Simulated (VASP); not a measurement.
# LiAl15HN16 (a cell with a defect) in VASP: a series of runs, part 2 of 3

VASP 6.6.1.

### Step 3. Single point, PBE

Contents of INCAR:

```
PREC = Accurate ; ENCUT = 520
EDIFF = 1E-6 ; ISMEAR = -1
SIGMA = 0.01 ; LREAL = Auto
LASPH = True ; NELM = 80
ALGO = Normal ; ISIF = 2
LWAVE = False ; LCHARG = True
GGA = PE ; LELF = True
LVHAR = True ; NELECT = 128.0
NBANDS = 86
```

Contents of KPOINTS:

```
Automatic mesh
0
Gamma
  2 2 2
  0.5 0.5 0.5
```

Contents of POSCAR:

```
LiAl15HN16
1.0
    6.2595139128      0.0000000578      0.0000000000
   -3.1297570064      5.4208980350      0.0000000000
    0.0000000000      0.0000000000     10.0348065929
Al Li N H
15 1 16 1
Direct
    0.3310944845      0.1691777220      0.2406905098
    0.3324024384      0.1670305728      0.7504909287
    0.1615398735      0.3361476704      1.0002121912
    0.3349701792      0.6688825330      0.2495100679
    0.1554268658      0.8196389586      0.5084998534
    0.3350292373      0.6727938407      0.7509386678
    0.1612307830      0.8322279191      0.9994753949
    0.8281222976      0.1636735354      0.2502110614
    0.6820641001      0.3453567771      0.5085416247
    0.8273452785      0.1650745344      0.7513752276
    0.6645193241      0.3364926850      1.0003633827
    0.8326895206      0.6663813448      0.2501294634
    0.6712075510      0.8308529872      0.5064671785
    0.8307244449      0.6683847564      0.7555658563
    0.6644624873      0.8335243653      1.0012474073
    0.1721914085      0.3250979598      0.4721427311
    0.3533099345      0.1487119201      0.4326498866
    0.1636463509      0.3336889149      0.1931680703
    0.3265807052      0.1696429588      0.9422591583
    0.1645604192      0.3361041708      0.7032946683
    0.3500800563      0.6939344887      0.4399201284
    0.1670652322      0.8327200128      0.1889606656
    0.3293679246      0.6691226763      0.9416880281
    0.1644310723      0.8336211330      0.6943496825
    0.8054394203      0.1494246534      0.4396014145
    0.6668140635      0.3334208008      0.1892167904
    0.8280696969      0.1688256305      0.9423669013
    0.6663780776      0.3352546735      0.6944048820
    0.8342595958      0.6669122561      0.4412060207
    0.6672974318      0.8306207038      0.1898598670
    0.8288466006      0.6686869407      0.9424726564
    0.6672857042      0.8327586363      0.6943471133
    0.4467660149      0.0564409032      0.4031741433
```

Potentials or basis: VASP PAW PBE potentials, release 64 (Al, Li_sv, N, H).

Launch:

```sh
$ cat potpaw_PBE.64/Al/POTCAR potpaw_PBE.64/Li_sv/POTCAR potpaw_PBE.64/N/POTCAR potpaw_PBE.64/H/POTCAR > POTCAR
$ mpirun -np 1 vasp_std > vasp.out
```

OUTCAR:

```text
PREC = Accurate
   ENCUT = 520
   EDIFF = 1E-6
   ISMEAR = -1
   LREAL = Auto
   LASPH = True
   NELM = 80
   ISIF = 2
   GGA = PE
   NELECT = 128.0

 ion  position               nearest neighbor table
   1  0.331  0.169  0.241-  18 1.86  26 1.89  22 1.90  17 1.94  33 2.05  16 2.88  11 3.01   3 3.03
                             7 3.03   4 3.12  12 3.13   8 3.13   8 3.13  12 3.14   4 3.15   5 3.29
   2  0.332  0.167  0.750-  20 1.89  24 1.89  28 1.90  19 1.92   5 3.07   9 3.08  11 3.09   7 3.09
                             6 3.10  10 3.10   3 3.11  14 3.13  14 3.13  10 3.16   6 3.16
   3  0.162  0.336  0.000-  19 1.89  23 1.90  27 1.90  18 1.94   1 3.03   4 3.08  10 3.09   8 3.09
                             6 3.10   7 3.11   2 3.11  11 3.11  15 3.13  15 3.13  11 3.15   7 3.15
   4  0.335  0.669  0.250-  22 1.90  30 1.90  18 1.90  21 1.92  16 2.91  15 3.07   3 3.08   8 3.09
                             7 3.10   1 3.12  12 3.12  12 3.14   1 3.15   5 3.16  13 3.16   8 3.17
   5  0.155  0.820  0.508-  24 1.87  29 1.87  21 1.88  17 1.95  33 1.98   9 2.97   6 3.01  14 3.04
                            13 3.07   2 3.07  12 3.13   4 3.16  13 3.19   1 3.29   9 3.29
   6  0.335  0.673  0.751-  24 1.88  20 1.89  32 1.89  23 1.91   5 3.01  13 3.06   7 3.08  10 3.08
                            15 3.08   3 3.10   2 3.10  14 3.12  14 3.14   2 3.16  10 3.18
   7  0.161  0.832  0.999-  23 1.89  31 1.89  22 1.90  19 1.92   1 3.03  14 3.03   6 3.08  12 3.08
                             2 3.09   4 3.10  11 3.11   3 3.11  15 3.11  15 3.15   3 3.15  11 3.15
   8  0.828  0.164  0.250-  26 1.90  25 1.90  30 1.90  18 1.91  16 2.91  15 3.07   4 3.09   3 3.09
                            11 3.10  12 3.13   1 3.13  12 3.13   1 3.13  13 3.14   9 3.14   4 3.17
   9  0.682  0.345  0.509-  28 1.87  29 1.87  25 1.88  17 1.95  33 1.97   5 2.97  10 3.01  14 3.04
                            13 3.07   2 3.08  12 3.12   8 3.14  13 3.19   1 3.29   5 3.29
  10  0.827  0.165  0.751-  28 1.88  32 1.89  20 1.89  27 1.92   9 3.01  13 3.05   6 3.08  15 3.09
                             3 3.09  11 3.09   2 3.10  14 3.12  14 3.14   2 3.16   6 3.18
  11  0.665  0.336  0.000-  27 1.89  31 1.89  26 1.90  19 1.92   1 3.01  14 3.04  12 3.08  10 3.09
                             2 3.09   8 3.10   7 3.11  15 3.11   3 3.11   3 3.15  15 3.15   7 3.15
  12  0.833  0.666  0.250-  30 1.89  26 1.91  22 1.91  29 1.92  11 3.08   7 3.08  15 3.09  13 3.12
                             4 3.12   9 3.12   8 3.13   1 3.13   5 3.13   8 3.13   1 3.14   4 3.14
  13  0.671  0.831  0.506-  25 1.86  21 1.87  32 1.89  29 1.89  14 3.05  10 3.05   6 3.06   5 3.07
                             9 3.07  12 3.12   8 3.14   4 3.16   9 3.19   5 3.19
[... 248 lines left out ...]
 Free energy of the ion-electron system (eV)
  ---------------------------------------------------
  ext. energy  EPLUGINS =         0.00000000
  ---------------------------------------------------
  free energy    TOTEN  =      -241.00227789 eV

  energy without entropy =     -241.00021404  energy(sigma->0) =     -241.00124597

 E-fermi :   5.6134     XC(G=0): -10.7099

 val. band max:        5.5971633531   @ k =  -0.2500   0.2500   0.2500
 cond. band min:       5.6420955512   @ k =   0.2500   0.5000   0.2500
 fundamental gap:      0.0449321980
 Fermi energy:         5.6133958441

 k-point     1 :       0.2500    0.2500    0.2500
  band No.  band energies     occupation
      1     -37.7208      2.00000
      2      -9.9153      2.00000
      3      -8.7046      2.00000
      4      -8.3809      2.00000
      5      -8.1050      2.00000
      6      -8.0411      2.00000
[... 937 lines left out ...]
     75      12.0696      0.00000
     76      12.1612      0.00000
 [bands above 76 left out]

------------------------ aborting loop because EDIFF is reached ----------------------------------------

  FORCE on cell =-STRESS in cart. coord.  units (eV):
  Direction    XX          YY          ZZ          XY          YZ          ZX
  --------------------------------------------------------------------------------------
  -------------------------------------------------------------------------------------
  Total       -2.2144301     -3.3815562     -4.3958524     -1.1746242      0.1483513     -0.0938607
  in kB      -10.4196159    -15.9113247    -20.6839189     -5.5269900      0.6980411     -0.4416451
  external PRESSURE =     -15.6716198 kB  Pullay stress =       0.0000000 kB

 VOLUME and BASIS-vectors are now :
 -----------------------------------------------------------------------------
  energy-cutoff  :      520.00
  volume of cell :      340.50
      direct lattice vectors                 reciprocal lattice vectors
     6.259513913  0.000000058  0.000000000     0.159756813  0.092235641  0.000000000
    -3.129757006  5.420898035  0.000000000    -0.000000002  0.184471279  0.000000000
     0.000000000  0.000000000 10.034806593     0.000000000  0.000000000  0.099653141

 POSITION                                       TOTAL-FORCE (eV/Angst)
 -----------------------------------------------------------------------------------
      1.54301      0.91710      2.41528         0.065936     -0.134423     -0.148341
      1.55791      0.90546      7.53103        -0.025227      0.041722     -0.029120
     -0.04090      1.82222      0.00213        -0.091553      0.025336     -0.153307
      0.00331      3.62594      2.50379        -0.048547     -0.018025     -0.075150
     -1.59237      4.44318      5.10270        -0.007121      0.150447     -0.054825
     -0.00856      3.64715      7.53552         0.053732     -0.259694     -0.053089
[... 25 lines left out ...]
      1.57055      4.51430      6.96764        -0.158056      0.120148     -0.006602
      2.61989      0.30596      4.04577        -0.064936      0.006575     -0.018788
 -----------------------------------------------------------------------------------
    total drift:                               -0.000136      0.004881      0.011469

  FREE ENERGIE OF THE ION-ELECTRON SYSTEM (eV)
  ---------------------------------------------------
  free  energy   TOTEN  =      -241.0022778944 eV

  energy  without entropy=     -241.0002140390  energy(sigma->0) =     -241.00124597
```

stdout:

```text
POSCAR found type information on POSCAR AlLiN H
 POSCAR found :  4 types and      33 ions
 scaLAPACK will be used
 LDA part: xc-table for (Slater+PW92), standard interpolation
 POSCAR, INCAR and KPOINTS ok, starting setup
 FFT: planning ... GRIDC
 FFT: planning ... GRID_SOFT
 FFT: planning ... GRID
 WAVECAR not read
 entering main loop
 the old and the new charge density differ
 old charge density:   129.00000 new  128.00000
    0.332E+01
```

It took 14 min on 1 thread of Intel Xeon Platinum 8488C (Sapphire Rapids), shared host; peak memory 0.56 GiB.

What came out:

| Quantity | Value |
| --- | --- |
| Free energy | -241.0023 eV |
| Largest force | 0.313 eV/Å |

Forces in eV/Å, atoms in the order of the input:
```
Al   0.066 -0.134 -0.148
Al  -0.025  0.042 -0.029
Al  -0.092  0.025 -0.153
Al  -0.049 -0.018 -0.075
Al  -0.007  0.150 -0.055
Al   0.054 -0.260 -0.053
Al  -0.069  0.134 -0.057
Al   0.121 -0.001 -0.221
Al  -0.190 -0.011 -0.006
Al   0.244  0.072 -0.031
Al  -0.116 -0.001 -0.196
Al   0.217 -0.029 -0.175
Al   0.052 -0.183  0.095
Al   0.157 -0.078 -0.090
Al  -0.141  0.094 -0.210
Li   0.135 -0.037  0.249
N    0.243 -0.195 -0.028
N   -0.177  0.120  0.092
N    0.264 -0.067  0.136
N   -0.095  0.013  0.228
N   -0.096 -0.072 -0.127
N   -0.220  0.060  0.145
N    0.196 -0.060  0.152
N   -0.160  0.086  0.050
N    0.018  0.215 -0.106
N   -0.167  0.081  0.148
N    0.178 -0.135  0.092
N   -0.166  0.073  0.036
N    0.039 -0.042  0.119
N   -0.156  0.134  0.144
N    0.167 -0.102  0.102
N   -0.158  0.120 -0.007
H   -0.065  0.007 -0.019
```

Caveat: the k points lie up to 0.58 Å⁻¹ apart; the cell carries a net charge on a neutralising background, which shifts energy and pressure; the cell is charged against a uniform background, so pressure and absolute levels hang on convention; the cutoff is under 1.25 times the usual one of these potentials, so pressure, stress and relaxed cells hold a basis-set (Pulay) error.

### Step 4. Relaxation of the atoms, PBE

Contents of INCAR:

```
SYSTEM = LiAl15HN16
ALGO = Normal
EDIFF = 1E-7
EDIFFG = -0.03
ENCUT = 520
GGA = PE
IBRION = 2
ISIF = 2
ISMEAR = 0
LASPH = .True.
LCHARG = .False.
LREAL = Auto
LWAVE = .False.
NELECT = 130.0
NELM = 60
NSW = 100
PREC = Accurate
SIGMA = 0.01
```

Contents of KPOINTS:

```
Automatic mesh
0
Gamma
  1 1 1
  0.25 0.25 0.25
```

Contents of POSCAR:

```
LiAl15HN16
1.0
    6.2595139100      0.0000000600      0.0000000000
   -3.1297570100      5.4208980300      0.0000000000
    0.0000000000      0.0000000000     10.0348065900
Al Li N H
15 1 16 1
Direct
    0.3333333300      0.1666666700      0.2496176900
    0.3333333300      0.1666666700      0.7496176900
    0.1666666700      0.3333333300      0.9996176900
    0.3333333300      0.6666666700      0.2496176900
    0.1666666700      0.8333333300      0.4996176900
    0.3333333300      0.6666666700      0.7496176900
    0.1666666700      0.8333333300      0.9996176900
    0.8333333300      0.1666666700      0.2496176900
    0.6666666700      0.3333333300      0.4996176900
    0.8333333300      0.1666666700      0.7496176900
    0.6666666700      0.3333333300      0.9996176900
    0.8333333300      0.6666666700      0.2496176900
    0.6666666700      0.8333333300      0.4996176900
    0.8333333300      0.6666666700      0.7496176900
    0.6666666700      0.8333333300      0.9996176900
    0.1666666700      0.3333333300      0.4996176900
    0.3333333300      0.1666666700      0.4403823100
    0.1666666700      0.3333333300      0.1903823100
    0.3333333300      0.1666666700      0.9403823100
    0.1666666700      0.3333333300      0.6903823100
    0.3333333300      0.6666666700      0.4403823100
    0.1666666700      0.8333333300      0.1903823100
    0.3333333300      0.6666666700      0.9403823100
    0.1666666700      0.8333333300      0.6903823100
    0.8333333300      0.1666666700      0.4403823100
    0.6666666700      0.3333333300      0.1903823100
    0.8333333300      0.1666666700      0.9403823100
    0.6666666700      0.3333333300      0.6903823100
    0.8333333300      0.6666666700      0.4403823100
    0.6666666700      0.8333333300      0.1903823100
    0.8333333300      0.6666666700      0.9403823100
    0.6666666700      0.8333333300      0.6903823100
    0.4236020000      0.0763980000      0.4082460000
```

Launch:

```sh
$ cat potpaw_PBE.64/Al/POTCAR potpaw_PBE.64/Li_sv/POTCAR potpaw_PBE.64/N/POTCAR potpaw_PBE.64/H/POTCAR > POTCAR
$ mpirun -np 1 vasp_std > vasp.out
```

Wall time 36 min (1 thread of Intel Xeon Platinum 8488C (Sapphire Rapids), shared host); peak memory 0.51 GiB.

Results (log left out):

```
Free energy                  : -232.1735 eV
Energy gained by relaxing    : 35.8 meV/atom
Ionic steps                  : 24
Largest force after relaxing : 0.022 eV/Å
```

Forces in eV/Å, atoms in the order of the input:
```
Al  -0.001  0.001  0.000
Al  -0.003  0.001 -0.002
Al  -0.015  0.008  0.001
Al   0.001  0.005 -0.004
Al   0.001 -0.005 -0.006
Al   0.003  0.003  0.003
Al  -0.006 -0.002  0.003
Al  -0.004 -0.003 -0.004
Al   0.005  0.001 -0.006
Al  -0.001 -0.004  0.003
Al  -0.001  0.006  0.003
Al   0.012 -0.007 -0.004
Al  -0.005  0.003 -0.005
Al  -0.002  0.001  0.007
Al   0.000  0.000  0.010
Li  -0.001  0.001 -0.003
N    0.019 -0.011  0.004
N   -0.009  0.005 -0.005
N   -0.013  0.007  0.014
N   -0.006  0.004 -0.010
N    0.008 -0.005 -0.003
N    0.010  0.000  0.002
N    0.001  0.007 -0.005
N    0.004 -0.002 -0.002
N    0.008 -0.005 -0.003
N    0.005 -0.009  0.002
N   -0.006 -0.004 -0.005
N    0.004 -0.003 -0.002
N    0.002 -0.001  0.004
N    0.004 -0.003  0.002
N   -0.003  0.002  0.005
N    0.001 -0.001 -0.001
H   -0.014  0.008  0.005
```

The path:
| step | energy change (eV) | largest force (eV/Å) | pressure (GPa) |
| --- | --- | --- | --- |
| 1 | 0.0000 | 2.6873 | 5.63 |
| 2 | -0.7335 | 2.0507 | 6.45 |
| 3 | -0.8791 | 1.8029 | 5.99 |
| 4 | -1.0170 | 2.1923 | 6.59 |
| 5 | -1.0231 | 1.8138 | 6.47 |
| 6 | -1.1028 | 1.1017 | 6.22 |
| 7 | -1.1057 | 0.8976 | 6.25 |
| 8 | -1.1514 | 0.2986 | 6.35 |
| 9 | -1.1516 | 0.2850 | 6.34 |
| 10 | -1.1681 | 0.2096 | 6.34 |
| 11 | -1.1682 | 0.2150 | 6.34 |
| 12 | -1.1731 | 0.2593 | 6.25 |
| 13 | -1.1731 | 0.2616 | 6.25 |
| 14 | -1.1765 | 0.0806 | 6.29 |
| 15 | -1.1765 | 0.0810 | 6.29 |
| 16 | -1.1786 | 0.0662 | 6.29 |
| 17 | -1.1790 | 0.0573 | 6.29 |
| 18 | -1.1800 | 0.0841 | 6.27 |
| 19 | -1.1800 | 0.0714 | 6.27 |
| 20 | -1.1806 | 0.0539 | 6.29 |
| 21 | -1.1806 | 0.0621 | 6.29 |
| 22 | -1.1811 | 0.0311 | 6.28 |
| 23 | -1.1811 | 0.0315 | 6.28 |
| 24 | -1.1813 | 0.0222 | 6.27 |

Final structure:
```
CELL_PARAMETERS angstrom
6.25951 0.00000 0.00000
-3.12976 5.42090 0.00000
0.00000 0.00000 10.03481
ATOMIC_POSITIONS crystal
Al 0.32810 0.17190 0.24246
Al 0.33101 0.16899 0.75027
Al 0.16494 0.33506 0.99557
Al 0.33048 0.66719 0.25405
Al 0.15620 0.81703 0.50409
Al 0.33092 0.66159 0.74837
Al 0.16565 0.83338 0.99984
Al 0.83281 0.16952 0.25405
Al 0.68297 0.34380 0.50409
Al 0.83841 0.16908 0.74837
Al 0.66662 0.33435 0.99984
Al 0.83089 0.66911 0.25040
Al 0.66226 0.83774 0.49928
Al 0.83109 0.66891 0.75112
Al 0.66464 0.83536 0.00072
Li 0.16757 0.33243 0.50284
N 0.35293 0.14707 0.43118
N 0.16311 0.33689 0.18662
N 0.33389 0.16611 0.94185
N 0.16756 0.33244 0.70138
N 0.33750 0.67969 0.43798
N 0.16293 0.83453 0.18826
N 0.33355 0.67035 0.94036
N 0.16447 0.83304 0.69238
N 0.82031 0.16250 0.43798
N 0.66547 0.33707 0.18826
N 0.82965 0.16645 0.94036
N 0.66696 0.33553 0.69238
N 0.83060 0.66940 0.44001
N 0.66494 0.83506 0.18908
N 0.83177 0.66823 0.94023
N 0.66568 0.83432 0.69105
H 0.44773 0.05227 0.40352
```

Levels at points of the mesh, in eV from the Fermi level:
```tsv
k point	band 61	band 62	band 63	band 64	band 65	band 66	band 67	band 68	band 69	band 70
(0.25, 0.25, 0.25)	-1.13	-1.02	-0.68	-0.59	-0.15	4.87	5.46	5.58	5.68	5.82
```

Caveat: the k points lie up to 0.58 Å⁻¹ apart; the cell carries a net charge on a neutralising background, which shifts energy and pressure; the cell is charged against a uniform background, so pressure and absolute levels hang on convention; the cutoff is under 1.25 times the usual one of these potentials, so pressure, stress and relaxed cells hold a basis-set (Pulay) error.

(Part 2 of 3 ends here.)
